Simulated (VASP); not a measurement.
# GaSb3 (P6/mmm) in VASP: single point with PBE

Aim: the single point of GaSb3 with PBE.

Program: VASP 6.6.1. These are calculated values, not measurements. Logs are shortened: lines on timing, memory, paths and dates and some standing lists are left out, and cuts for length are marked.

**1. The cell of the first run**

The structure is hexagonal, space group P6/mmm (No. 191). Conventional cell: a = 5.298 Å, b = 5.298 Å, c = 5.325 Å, α = 90.00°, β = 90.00°, γ = 120.00°. Ga (site symmetry 6/mmm) has 8 Sb at 2.66 to 3.06 Å within 3.5 Å. Sb (site symmetry -6m2) has 3 Ga at 3.06 Å and 9 Sb at 3.06 to 4.06 Å within 4.1 Å. Sb (site symmetry 6/mmm) has 2 Ga at 2.66 Å within 3.5 Å.

The cell was generated, and may not be a known phase.

**2. Single point, PBE**

INCAR reads:

```
SYSTEM = GaSb3
PREC = Accurate
ENCUT = 500
EDIFF = 1E-6
ISMEAR = 0
SIGMA = 0.2
LREAL = .FALSE.
LASPH = .TRUE.
NELM = 120
ALGO = Normal
ISIF = 2
LWAVE = .FALSE.
LCHARG = .TRUE.
GGA = PE
LELF = .TRUE.
LVHAR = .TRUE.
NBANDS = 22
GGA_COMPAT = .FALSE.
```

KPOINTS reads:

```
Automatic mesh
0
G
  5 5 4
  0 0 0
```

POSCAR reads:

```
GaSb3
1.0
    5.2976961428      0.0000000000      0.0000000000
   -2.6488480714      4.5879394412      0.0000000000
    0.0000000000      0.0000000000      5.3247386350
Ga Sb
1 3
Direct
    0.0000000000      0.0000000000      0.5000000000
    0.3333333333      0.6666666667      0.5000000000
    0.6666666667      0.3333333333      0.5000000000
    0.0000000000      0.0000000000      0.0000000000
```

Potentials or basis: VASP PAW PBE potentials, release 64 (Ga_d, Sb).

Run with:

```bash
> cat potpaw_PBE.64/Ga_d/POTCAR potpaw_PBE.64/Sb/POTCAR > POTCAR
> mpirun -np 1 vasp_std > vasp.out
```

OUTCAR:

```text
SYSTEM = GaSb3
   PREC = Accurate
   ENCUT = 500
   EDIFF = 1E-6
   ISMEAR = 0
   LREAL = .FALSE.
   LASPH = .TRUE.
   NELM = 120
   ISIF = 2
   GGA = PE

 ion  position               nearest neighbor table
   1  0.000  0.000  0.500-   4 2.66   4 2.66   2 3.06   3 3.06   3 3.06   2 3.06   3 3.06   2 3.06

   2  0.333  0.667  0.500-   1 3.06   3 3.06   3 3.06   1 3.06   1 3.06   3 3.06
   3  0.667  0.333  0.500-   2 3.06   1 3.06   2 3.06   1 3.06   1 3.06   2 3.06
   4  0.000  0.000  0.000-   1 2.66   1 2.66

  LATTYP: Found a hexagonal cell.
 ALAT       =     5.2976961428
 C/A-ratio  =     1.0051045759

  Lattice vectors:

 A1 = (   5.2976961428,   0.0000000000,   0.0000000000)
 A2 = (  -2.6488480714,   4.5879394412,   0.0000000000)
 A3 = (   0.0000000000,   0.0000000000,   5.3247386350)

Analysis of symmetry for initial positions (statically):
=====================================================================
 Subroutine PRICEL returns:
 Original cell was already a primitive cell.

 Routine SETGRP: Setting up the symmetry group for a
 hexagonal supercell.

 Subroutine GETGRP returns: Found 24 space group operations
 (whereof 24 operations were pure point group operations)
 out of a pool of 24 trial point group operations.

The static configuration has the point symmetry D_6h.

Analysis of symmetry for dynamics (positions and initial velocities):
=====================================================================
 Subroutine PRICEL returns:
 Original cell was already a primitive cell.

 Routine SETGRP: Setting up the symmetry group for a
 hexagonal supercell.

 Subroutine GETGRP returns: Found 24 space group operations
 (whereof 24 operations were pure point group operations)
 out of a pool of 24 trial point group operations.

The dynamic configuration has the point symmetry D_6h.

 Subroutine INISYM returns: Found 24 space group operations
 (whereof 24 operations are pure point group operations),
 and found     1 'primitive' translations

----------------------------------------------------------------------------------------

                                     Primitive cell

  volume of cell :     129.4205

  direct lattice vectors                    reciprocal lattice vectors
     5.297696143  0.000000000  0.000000000     0.188761298  0.108981386  0.000000000
    -2.648848071  4.587939441  0.000000000     0.000000000  0.217962772  0.000000000
     0.000000000  0.000000000  5.324738635     0.000000000  0.000000000  0.187802645

  length of vectors
     5.297696143  5.297696143  5.324738635     0.217962772  0.217962772  0.187802645

  position of ions in fractional coordinates (direct lattice)
     0.000000000  0.000000000  0.500000000
     0.333333333  0.666666667  0.500000000
     0.666666667  0.333333333  0.500000000
     0.000000000  0.000000000  0.000000000

  ion indices of the primitive-cell ions
   primitive index   ion index
                 1           1
                 2           2
                 3           3
                 4           4

----------------------------------------------------------------------------------------

 KPOINTS: Automatic mesh

Automatic generation of k-mesh.
 Grid dimensions read from file:
 generate k-points for:    5    5    4

 Generating k-lattice:

  Cartesian coordinates                     Fractional coordinates (reciprocal lattice)
     0.037752260  0.021796277  0.000000000     0.200000000  0.000000000  0.000000000
     0.000000000  0.043592554  0.000000000     0.000000000  0.200000000  0.000000000
     0.000000000  0.000000000  0.046950661     0.000000000  0.000000000  0.250000000

  Length of vectors
     0.043592554  0.043592554  0.046950661

  Shift w.r.t. Gamma in fractional coordinates (k-lattice)
     0.000000000  0.000000000  0.000000000

 Subroutine IBZKPT returns following result:
 ===========================================

 Found     15 irreducible k-points:

 Following reciprocal coordinates:
            Coordinates               Weight
  0.000000  0.000000  0.000000      1.000000
  0.200000  0.000000  0.000000      6.000000
  0.400000  0.000000  0.000000      6.000000
  0.200000  0.200000  0.000000      6.000000
  0.400000  0.200000  0.000000      6.000000
  0.000000  0.000000  0.250000      2.000000
  0.200000  0.000000  0.250000     12.000000
  0.400000  0.000000  0.250000     12.000000
  0.200000  0.200000  0.250000     12.000000
  0.400000  0.200000  0.250000     12.000000
  0.000000  0.000000  0.500000      1.000000
  0.200000  0.000000  0.500000      6.000000
  0.400000  0.000000  0.500000      6.000000
  0.200000  0.200000  0.500000      6.000000
  0.400000  0.200000  0.500000      6.000000
   k-points           NKPTS =     15   k-points in BZ     NKDIM =     15   number of bands    NBANDS=     22
   number of dos      NEDOS =    301   number of ions     NIONS =      4
   total plane-waves  NPLWV =  64000
   dimension x,y,z NGX =    40 NGY =   40 NGZ =   40
   dimension x,y,z NGXF=    80 NGYF=   80 NGZF=   80
   ions per type =               1   3
   NGX,Y,Z   is equivalent  to a cutoff of  12.55, 12.55, 12.49 a.u.
   NGXF,Y,Z  is equivalent  to a cutoff of  25.10, 25.10, 24.98 a.u.
 SYSTEM =  GaSb3
   PREC   = accura    normal or accurate (medium, high low for compatibility)
   ISTART =      0    job   : 0-new  1-cont  2-samecut
   ICHARG =      2    charge: 1-file 2-atom 10-const
   ISPIN  =      1    spin polarized calculation?
   LNONCOLLINEAR =      F non collinear calculations
   LSORBIT =      F    spin-orbit coupling
   LASPH  =      T    aspherical Exc in radial PAW
   ENCUT  =  500.0 eV  36.75 Ry    6.06 a.u.   9.66  9.66  9.71*2*pi/ulx,y,z
   NELM   =    120;   NELMIN=  2; NELMDL= -5     # of ELM steps
   EDIFF  = 0.1E-05   stopping-criterion for ELM
   LREAL  =      F    real-space projection
   EDIFFG = 0.1E-04   stopping-criterion for IOM
   NSW    =      0    number of steps for IOM
   IBRION =     -1    ionic relax: 0-MD 1-quasi-New 2-CG
   NFREE  =      0    steps in history (QN), initial steepest desc. (CG)
   ISIF   =      2    stress and relaxation
   ISYM   =      2    0-nonsym 1-usesym 2-fastsym
   POTIM  = 0.5000    time-step for ionic-motion
   TEBEG  =    0.0;   TEEND  =   0.0 temperature during run
   PSTRESS=    0.0 pullay stress
   NELECT =      28.0000    total number of electrons
   NUPDOWN=      -1.0000    fix difference up-down
   EMIN   =  10.00;   EMAX   =-10.00  energy-range for DOS
   EFERMI =   0.00;   METHOD = LEGACY
   ISMEAR =     0;   SIGMA  =   0.20  broadening in eV -4-tet -1-fermi 0-gaus
   EFERMI_NEDOS =   21; number of points for ismear=-14 and -15
   IALGO  =     38    algorithm
   IMIX   =      4    mixing-type and parameters
     AMIX     =   0.40;   BMIX     =  1.00
     AMIX_MAG =   1.60;   BMIX_MAG =  1.00
  volume/ion in A,a.u.               =      32.36       218.34
  Fermi-wavevector in a.u.,A,eV,Ry     =   0.982788  1.857200 13.141489  0.965872
  Thomas-Fermi vector in A             =   2.113897
   LORBIT       =      0    0 simple, 1 ext, 2 COOP (PROOUT), +10 PAW based schemes
   GGA     = PE    functional components
   LHFCALC =     F    Hartree Fock is set to
   AEXX    =    0.0000 exact exchange contribution
   IVDW    =     0    specifies the selected vdW correction
   LEPSILON=     F    determine dielectric tensor
   LRPA    =     F    only Hartree local field effects (RPA)
 non-spin polarized calculation
 Gauss-broadening in eV      SIGMA  =   0.20
  energy-cutoff  :      500.00
  volume of cell :      129.42
 maximum number of plane-waves:      3343
 NGX is ok and might be reduce to    40

 number of electron      27.9999994 magnetization

 Free energy of the ion-electron system (eV)
  ---------------------------------------------------
  ext. energy  EPLUGINS =         0.00000000
  ---------------------------------------------------
  free energy    TOTEN  =       -13.10033037 eV

  energy without entropy =      -13.05421755  energy(sigma->0) =      -13.07727396

 E-fermi :   4.9165     XC(G=0):  -8.9609

 val. band max:        4.8610270691   @ k =   0.2000   0.0000   0.5000
 cond. band min:       5.0067932561   @ k =   0.4000   0.0000   0.0000
 fundamental gap:      0.1457661870
 Fermi energy:         4.9164665901

 k-point     1 :       0.0000    0.0000    0.0000
  band No.  band energies     occupation
      1     -10.1879      2.00000
      2     -10.1396      2.00000
      3     -10.1396      2.00000
      4     -10.0936      2.00000
      5     -10.0936      2.00000
      6      -6.8863      2.00000
[... 14 lines left out ...]
     21      10.7715      0.00000
     22      11.5014      0.00000

 k-point     2 :       0.2000    0.0000    0.0000
  band No.  band energies     occupation
      1     -10.1858      2.00000
      2     -10.1411      2.00000
      3     -10.1375      2.00000
      4     -10.0940      2.00000
      5     -10.0936      2.00000
      6      -6.6147      2.00000
[... 14 lines left out ...]
     21      10.9282      0.00000
     22      10.9814      0.00000

 k-point     3 :       0.4000    0.0000    0.0000
  band No.  band energies     occupation
      1     -10.1827      2.00000
      2     -10.1436      2.00000
      3     -10.1341      2.00000
      4     -10.0947      2.00000
      5     -10.0937      2.00000
      6      -5.8146      2.00000
[... 14 lines left out ...]
     21       9.6068      0.00000
     22       9.8455      0.00000
[... 251 lines left out ...]
 k-point    14 :       0.2000    0.2000    0.5000
  band No.  band energies     occupation
      1     -10.1706      2.00000
      2     -10.1420      2.00000
      3     -10.1360      2.00000
      4     -10.0978      2.00000
      5     -10.0971      2.00000
      6      -5.7554      2.00000
[... 14 lines left out ...]
     21      10.5025      0.00000
     22      11.2895      0.00000

 k-point    15 :       0.4000    0.2000    0.5000
  band No.  band energies     occupation
      1     -10.1686      2.00000
      2     -10.1417      2.00000
      3     -10.1359      2.00000
      4     -10.0980      2.00000
      5     -10.0973      2.00000
      6      -4.9782      2.00000
[... 14 lines left out ...]
     21       9.7859      0.00000
     22      10.7480      0.00000

------------------------ aborting loop because EDIFF is reached ----------------------------------------

  FORCE on cell =-STRESS in cart. coord.  units (eV):
  Direction    XX          YY          ZZ          XY          YZ          ZX
  --------------------------------------------------------------------------------------
  -------------------------------------------------------------------------------------
  Total        0.5768749      0.5768749      0.1054632      0.0000000      0.0000000      0.0000000
  in kB        7.1414963      7.1414963      1.3055949      0.0000000      0.0000000      0.0000000
  external PRESSURE =       5.1961958 kB  Pullay stress =       0.0000000 kB

 VOLUME and BASIS-vectors are now :
 -----------------------------------------------------------------------------
  energy-cutoff  :      500.00
  volume of cell :      129.42
      direct lattice vectors                 reciprocal lattice vectors
     5.297696143  0.000000000  0.000000000     0.188761298  0.108981386  0.000000000
    -2.648848071  4.587939441  0.000000000     0.000000000  0.217962772  0.000000000
     0.000000000  0.000000000  5.324738635     0.000000000  0.000000000  0.187802645

 POSITION                                       TOTAL-FORCE (eV/Angst)
 -----------------------------------------------------------------------------------
      0.00000      0.00000      2.66237        -0.000000      0.000000      0.000000
     -0.00000      3.05863      2.66237         0.000000      0.000000     -0.000000
      2.64885      1.52931      2.66237        -0.000000      0.000000      0.000000
      0.00000      0.00000      0.00000        -0.000000      0.000000      0.000000
 -----------------------------------------------------------------------------------
    total drift:                                0.000000      0.000000      0.000000

  FREE ENERGIE OF THE ION-ELECTRON SYSTEM (eV)
  ---------------------------------------------------
  free  energy   TOTEN  =       -13.1003303695 eV

  energy  without entropy=      -13.0542175547  energy(sigma->0) =      -13.07727396
```

Run time: 69 s. Hardware: 1 thread of Intel Xeon 8481C, shared host; peak memory 0.25 GiB.

Results:

```
Free energy            : -13.1003 eV
Pressure               : 0.5 GPa
Band gap on the k mesh : zero (bands 14 and 15 overlap by 1.27 eV)
```

Stress tensor (GPa, compression positive):
```
0.71 0.00 0.00
0.00 0.71 0.00
0.00 0.00 0.13
```

Caveat: spin-orbit coupling is left out, which moves the levels of the heavy elements.

The gap in the log of VASP goes by the Fermi energy; the results here count the filled bands.